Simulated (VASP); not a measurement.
# F (C2/m) in VASP: relaxation of cell and atoms with PBE+D3(BJ)

Aim: the relaxation of cell and atoms of F with PBE+D3(BJ).

All numbers are computed with VASP 6.6.1; they aren't measurements. Logs are shortened: lines on timing, memory, paths and dates and some standing lists are left out, and cuts for length are marked.

## 1. The cell of the first run

Symmetry: C2/m, No. 12, monoclinic system. Conventional cell: a = 5.514 Å, b = 3.267 Å, c = 7.492 Å, α = 90.00°, β = 102.02°, γ = 90.00°. Within 1.9 Å of F (site symmetry m) lie 1 F at 1.42 Å. Within 1.9 Å of F (site symmetry m) lie 1 F at 1.42 Å.

## 2. Relaxation of cell and atoms, PBE+D3(BJ)

The input, INCAR:

```
ALGO = All ; EDIFF = 1E-7
EDIFFG = -0.005 ; ENCUT = 800
GGA = PE ; GGA_COMPAT = F
IBRION = 2 ; ISEARCH = 1
ISIF = 3 ; ISMEAR = 0
IVDW = 12 ; KPAR = 4
LASPH = T ; LCHARG = F
LREAL = F ; LWAVE = F
NELM = 300 ; NELMIN = 4
NSW = 100 ; PREC = Accurate
SIGMA = 0.02
```

The input, KPOINTS:

```
k-points
0
Gamma
  8 8 4
```

The input, POSCAR:

```
F
1.0
    2.7570587186     -1.6334264960     -0.0038488855
    2.7570587186      1.6334264960     -0.0038488855
   -1.5499177833      0.0000000000      7.3296296445
F
4
Direct
    0.0545756021      0.0545756021      0.0943043277
    0.9454243979      0.9454243979      0.9056956723
    0.5085893286      0.5085893286      0.5956219299
    0.4914106714      0.4914106714      0.4043780701
```

Potentials or basis: VASP PAW PBE potentials, release 64 (F).

Command:

```sh
> cat potpaw_PBE.64/F/POTCAR > POTCAR
> mpirun -np 4 vasp_std > vasp.out
```

OUTCAR:

```text
EDIFF = 1E-7
   EDIFFG = -0.005
   ENCUT = 800
   GGA = PE
   IBRION = 2
   ISIF = 3
   ISMEAR = 0
   IVDW = 12
   LASPH = T
   LREAL = F
   NELM = 300
   NELMIN = 4
   NSW = 100
   PREC = Accurate
 IVDW          = 12

 ion  position               nearest neighbor table
   1  0.055  0.055  0.094-   2 1.42
   2  0.945  0.945  0.906-   1 1.42
   3  0.509  0.509  0.596-   4 1.42
   4  0.491  0.491  0.404-   3 1.42

  LATTYP: Found a base centered monoclinic cell.
 ALAT       =     5.5141228103
 B/A-ratio  =     0.5924519827
 C/A-ratio  =     1.3586403616
 COS(beta)  =    -0.2082499923

  Lattice vectors:

 A1 = (   2.7570587186,  -1.6334264960,  -0.0038488855)
 A2 = (   2.7570587186,   1.6334264960,  -0.0038488855)
 A3 = (  -1.5499177833,   0.0000000000,   7.3296296445)

Analysis of symmetry for initial positions (statically):
=====================================================================
 Subroutine PRICEL returns:
 Original cell was already a primitive cell.

 Routine SETGRP: Setting up the symmetry group for a
 base centered monoclinic supercell.

 Subroutine GETGRP returns: Found  4 space group operations
 (whereof  4 operations were pure point group operations)
 out of a pool of  4 trial point group operations.

The static configuration has the point symmetry C_2h.

Analysis of symmetry for dynamics (positions and initial velocities):
=====================================================================
 Subroutine PRICEL returns:
 Original cell was already a primitive cell.

 Routine SETGRP: Setting up the symmetry group for a
 base centered monoclinic supercell.

 Subroutine GETGRP returns: Found  4 space group operations
 (whereof  4 operations were pure point group operations)
 out of a pool of  4 trial point group operations.

The dynamic configuration has the point symmetry C_2h.

 Subroutine INISYM returns: Found  4 space group operations
 (whereof  4 operations are pure point group operations),
 and found     1 'primitive' translations

----------------------------------------------------------------------------------------

                                     Primitive cell

  volume of cell :      65.9978

  direct lattice vectors                    reciprocal lattice vectors
     2.757058719 -1.633426496 -0.003848885     0.181406236 -0.306104989  0.038360021
     2.757058719  1.633426496 -0.003848885     0.181406236  0.306104989  0.038360021
    -1.549917783  0.000000000  7.329629644     0.000190518  0.000000000  0.136472828

  length of vectors
     3.204601334  3.204601334  7.491709809     0.357882632  0.357882632  0.136472961

  position of ions in fractional coordinates (direct lattice)
     0.054575602  0.054575602  0.094304328
     0.945424398  0.945424398  0.905695672
     0.508589329  0.508589329  0.595621930
     0.491410671  0.491410671  0.404378070

  ion indices of the primitive-cell ions
   primitive index   ion index
                 1           1
                 2           2
                 3           3
                 4           4

----------------------------------------------------------------------------------------

 KPOINTS: k-points

Automatic generation of k-mesh.
 Grid dimensions read from file:
 generate k-points for:    8    8    4

 Generating k-lattice:

  Cartesian coordinates                     Fractional coordinates (reciprocal lattice)
     0.022675779 -0.038263124  0.004795003     0.125000000 -0.000000000  0.000000000
     0.022675779  0.038263124  0.004795003    -0.000000000  0.125000000  0.000000000
     0.000047629  0.000000000  0.034118207     0.000000000  0.000000000  0.250000000

  Length of vectors
     0.044735329  0.044735329  0.034118240

  Shift w.r.t. Gamma in fractional coordinates (k-lattice)
     0.000000000  0.000000000  0.000000000

 Subroutine IBZKPT returns following result:
 ===========================================

 Found     78 irreducible k-points:

 Following reciprocal coordinates:
            Coordinates               Weight
  0.000000  0.000000  0.000000      1.000000
  0.125000 -0.000000  0.000000      4.000000
  0.250000 -0.000000  0.000000      4.000000
  0.375000  0.000000 -0.000000      4.000000
  0.500000 -0.000000  0.000000      2.000000
  0.125000  0.125000  0.000000      2.000000
[... 16 lines left out ...]
  0.125000 -0.000000  0.250000      4.000000
  0.250000 -0.000000  0.250000      4.000000
 [... further k-points ...]
   k-points           NKPTS =     78   k-points in BZ     NKDIM =     78   number of bands    NBANDS=     18
   number of dos      NEDOS =    301   number of ions     NIONS =      4
   total plane-waves  NPLWV =  63000
   dimension x,y,z NGX =    30 NGY =   30 NGZ =   70
   dimension x,y,z NGXF=    60 NGYF=   60 NGZF=  140
   ions per type =               4
   NGX,Y,Z   is equivalent  to a cutoff of  15.56, 15.56, 15.53 a.u.
   NGXF,Y,Z  is equivalent  to a cutoff of  31.13, 31.13, 31.07 a.u.
 SYSTEM =  unknown system
   PREC   = accura    normal or accurate (medium, high low for compatibility)
   ISTART =      0    job   : 0-new  1-cont  2-samecut
   ICHARG =      2    charge: 1-file 2-atom 10-const
   ISPIN  =      1    spin polarized calculation?
   LNONCOLLINEAR =      F non collinear calculations
   LSORBIT =      F    spin-orbit coupling
   LASPH  =      T    aspherical Exc in radial PAW
   ENCUT  =  800.0 eV  58.80 Ry    7.67 a.u.   7.39  7.39 17.28*2*pi/ulx,y,z
   NELM   =    300;   NELMIN=  4; NELMDL= -5     # of ELM steps
   EDIFF  = 0.1E-06   stopping-criterion for ELM
   LREAL  =      F    real-space projection
   EDIFFG = -.5E-02   stopping-criterion for IOM
   NSW    =    100    number of steps for IOM
   IBRION =      2    ionic relax: 0-MD 1-quasi-New 2-CG
   NFREE  =      1    steps in history (QN), initial steepest desc. (CG)
   ISIF   =      3    stress and relaxation
   ISYM   =      2    0-nonsym 1-usesym 2-fastsym
   POTIM  = 0.5000    time-step for ionic-motion
   TEBEG  =    0.0;   TEEND  =   0.0 temperature during run
   PSTRESS=    0.0 pullay stress
   NELECT =      28.0000    total number of electrons
   NUPDOWN=      -1.0000    fix difference up-down
   EMIN   =  10.00;   EMAX   =-10.00  energy-range for DOS
   EFERMI =   0.00;   METHOD = LEGACY
   ISMEAR =     0;   SIGMA  =   0.02  broadening in eV -4-tet -1-fermi 0-gaus
   EFERMI_NEDOS =   21; number of points for ismear=-14 and -15
   IALGO  =     58    algorithm
   IMIX   =      4    mixing-type and parameters
     AMIX     =   0.40;   BMIX     =  1.00
     AMIX_MAG =   1.60;   BMIX_MAG =  1.00
  volume/ion in A,a.u.               =      16.50       111.34
  Fermi-wavevector in a.u.,A,eV,Ry     =   1.230130  2.324609 20.588608  1.513220
  Thomas-Fermi vector in A             =   2.364991
   LORBIT       =      0    0 simple, 1 ext, 2 COOP (PROOUT), +10 PAW based schemes
   GGA     = PE    functional components
   LHFCALC =     F    Hartree Fock is set to
   AEXX    =    0.0000 exact exchange contribution
   IVDW    =    12    specifies the selected vdW correction
   LEPSILON=     F    determine dielectric tensor
   LRPA    =     F    only Hartree local field effects (RPA)
 conjugate gradient relaxation of ions
 non-spin polarized calculation
 Gauss-broadening in eV      SIGMA  =   0.02
  energy-cutoff  :      800.00
  volume of cell :       66.00
 maximum number of plane-waves:      3419
 NGX is ok and might be reduce to    30

--------------------------------------- Ionic step        1  -------------------------------------------

 number of electron      27.9999997 magnetization

 Free energy of the ion-electron system (eV)
  ---------------------------------------------------
  ext. energy  EPLUGINS =         0.00000000
  ---------------------------------------------------
  free energy    TOTEN  =        -7.30178969 eV

  energy without entropy =       -7.30178969  energy(sigma->0) =       -7.30178969

------------------------ aborting loop because EDIFF is reached ----------------------------------------

 Edisp (eV)   -0.11367

 E8    (eV) :    -0.0249

  FORCE on cell =-STRESS in cart. coord.  units (eV):
  Direction    XX          YY          ZZ          XY          YZ          ZX
  --------------------------------------------------------------------------------------
  -------------------------------------------------------------------------------------
  Total       0.10640     0.04026     0.73521     0.00000     0.00000     0.01079
  in kB       2.58303     0.97741    17.84817     0.00000     0.00000     0.26201
  external pressure =        7.14 kB  Pullay stress =        0.00 kB
[... 103 lines left out ...]
  FREE ENERGIE OF THE ION-ELECTRON SYSTEM (eV)
  ---------------------------------------------------
  free  energy   TOTEN  =        -7.4181336920 eV

  energy  without entropy=       -7.4181336920  energy(sigma->0) =       -7.41813369

[... ionic steps 4 to 81 ...]

--------------------------------------- Ionic step       82  -------------------------------------------

 number of electron      27.9999997 magnetization

------------------------ aborting loop because EDIFF is reached ----------------------------------------

 Edisp (eV)   -0.11471

 E8    (eV) :    -0.0251
[... 73 lines left out ...]
  energy  without entropy=       -7.4239738667  energy(sigma->0) =       -7.42397387

--------------------------------------- Ionic step       84  -------------------------------------------

 number of electron      27.9999997 magnetization

 Free energy of the ion-electron system (eV)
  ---------------------------------------------------
  ext. energy  EPLUGINS =         0.00000000
  ---------------------------------------------------
  free energy    TOTEN  =        -7.30909646 eV

  energy without entropy =       -7.30909646  energy(sigma->0) =       -7.30909646

 E-fermi :  -5.0693     XC(G=0):  -7.5430

 val. band max:       -5.2546072652   @ k =   0.5000   0.5000   0.0000
 cond. band min:      -2.6737041119   @ k =   0.0000   0.0000   0.0000
 fundamental gap:      2.5809031533
 Fermi energy:        -5.0693273214

 k-point     1 :       0.0000    0.0000    0.0000
  band No.  band energies     occupation
      1     -30.0452      2.00000
      2     -29.9282      2.00000
      3     -24.0427      2.00000
      4     -23.7247      2.00000
      5     -11.8292      2.00000
      6     -11.0410      2.00000
[... 10 lines left out ...]
     17       3.8361      0.00000
     18       6.0604      0.00000
[... 466 lines left out ...]
      2     -29.9171      2.00000
      3     -23.9034      2.00000
      4     -23.8093      2.00000
      5     -11.5415      2.00000
      6     -11.3097      2.00000
[... 10 lines left out ...]
     17       5.6226      0.00000
     18       6.4671      0.00000

 [... further k-points ...]

------------------------ aborting loop because EDIFF is reached ----------------------------------------

 Edisp (eV)   -0.11488

 E8    (eV) :    -0.0251

  FORCE on cell =-STRESS in cart. coord.  units (eV):
  Direction    XX          YY          ZZ          XY          YZ          ZX
  --------------------------------------------------------------------------------------
  -------------------------------------------------------------------------------------
  Total       0.00978     0.00450     0.00472     0.00000     0.00000     0.01194
  in kB       0.23998     0.11057     0.11598     0.00000     0.00000     0.29311
  external pressure =        0.16 kB  Pullay stress =        0.00 kB
[... 19 lines left out ...]
  FREE ENERGIE OF THE ION-ELECTRON SYSTEM (eV)
  ---------------------------------------------------
  free  energy   TOTEN  =        -7.4239801163 eV

  energy  without entropy=       -7.4239801163  energy(sigma->0) =       -7.42398012

 reached required accuracy - stopping structural energy minimisation
```

Wall time 19 min (4 MPI ranks of AMD EPYC 9R45 (Zen 5), shared host); peak memory 0.46 GiB.

What came out:

```yaml
Free_energy: -7.4240 eV
Relaxed_volume: 16.32 Å³/atom
Relaxed_cell: a = 3.274 Å, b = 3.274 Å, c = 7.349 Å, α = 104.78°, β = 104.78°, γ = 60.14°
Space_group_after_relaxing_to_0.1_Å: C2/m (No. 12)
Energy_gained_by_relaxing: 2.1 meV/atom
Ionic_steps: 84
Pressure_after_relaxing: 0.0 GPa
Largest_force_after_relaxing: 0.005 eV/Å
Band_gap_on_the_k_mesh: 2.58 eV (least direct gap 2.62 eV)
Dispersion_energy_per_atom: -0.029 eV
```

Forces in eV/Å, atoms in the order of the input:
```
F    0.003  0.000  0.003
F   -0.003  0.000 -0.003
F   -0.004  0.000  0.002
F    0.004  0.000 -0.002
```

The path:
| step | energy change (eV) | largest force (eV/Å) | pressure (GPa) | volume (Å³) |
| --- | --- | --- | --- | --- |
| 1 | 0.0000 | 0.3207 | 0.71 | 66.00 |
| 4 | -0.0027 | 0.0149 | 0.00 | 66.14 |
| 7 | -0.0048 | 0.0246 | 0.00 | 66.18 |
| 10 | -0.0064 | 0.0843 | 0.11 | 66.24 |
| 13 | -0.0065 | 0.0084 | -0.03 | 66.26 |
| 16 | -0.0065 | 0.0189 | -0.02 | 66.22 |
| 19 | -0.0067 | 0.0321 | -0.04 | 66.03 |
| 22 | -0.0068 | 0.0752 | -0.09 | 65.59 |
| 25 | -0.0069 | 0.0425 | -0.03 | 65.44 |
| 28 | -0.0069 | 0.0120 | 0.06 | 65.23 |
| 31 | -0.0070 | 0.0104 | 0.05 | 65.24 |
| 34 | -0.0070 | 0.0598 | -0.01 | 65.15 |
| 37 | -0.0070 | 0.0443 | 0.01 | 65.16 |
| 40 | -0.0071 | 0.0289 | 0.04 | 65.07 |
| 43 | -0.0072 | 0.0291 | 0.11 | 64.86 |
| 46 | -0.0073 | 0.0192 | 0.05 | 64.87 |
| 49 | -0.0075 | 0.1071 | 0.14 | 65.14 |
| 52 | -0.0075 | 0.0701 | 0.10 | 65.11 |
| 55 | -0.0076 | 0.0240 | 0.00 | 65.24 |
| 58 | -0.0077 | 0.0116 | 0.03 | 65.26 |
| 61 | -0.0077 | 0.0215 | 0.04 | 65.27 |
| 64 | -0.0079 | 0.0433 | -0.05 | 65.46 |
| 67 | -0.0081 | 0.0887 | -0.17 | 65.71 |
| 70 | -0.0083 | 0.0269 | -0.11 | 65.92 |
| 73 | -0.0084 | 0.0168 | -0.08 | 65.99 |
| 76 | -0.0084 | 0.0070 | -0.04 | 65.96 |
| 79 | -0.0084 | 0.0050 | -0.04 | 65.79 |
| 82 | -0.0085 | 0.0280 | -0.04 | 65.35 |
| 84 | -0.0085 | 0.0048 | 0.02 | 65.26 |

Final structure:
```cif
data_structure
_symmetry_space_group_name_H-M 'P 1'
_symmetry_Int_Tables_number 1
_cell_length_a 3.2735
_cell_length_b 3.2735
_cell_length_c 7.3492
_cell_angle_alpha 104.782
_cell_angle_beta 104.782
_cell_angle_gamma 60.143
_cell_volume 65.26
loop_
_atom_site_label
_atom_site_type_symbol
_atom_site_fract_x
_atom_site_fract_y
_atom_site_fract_z
_atom_site_occupancy
F1 F 0.07506 0.07506 0.09681 1
F2 F 0.92494 0.92494 0.90319 1
F3 F 0.50245 0.50245 0.59751 1
F4 F 0.49755 0.49755 0.40249 1
```

A k mesh can miss the band edges.
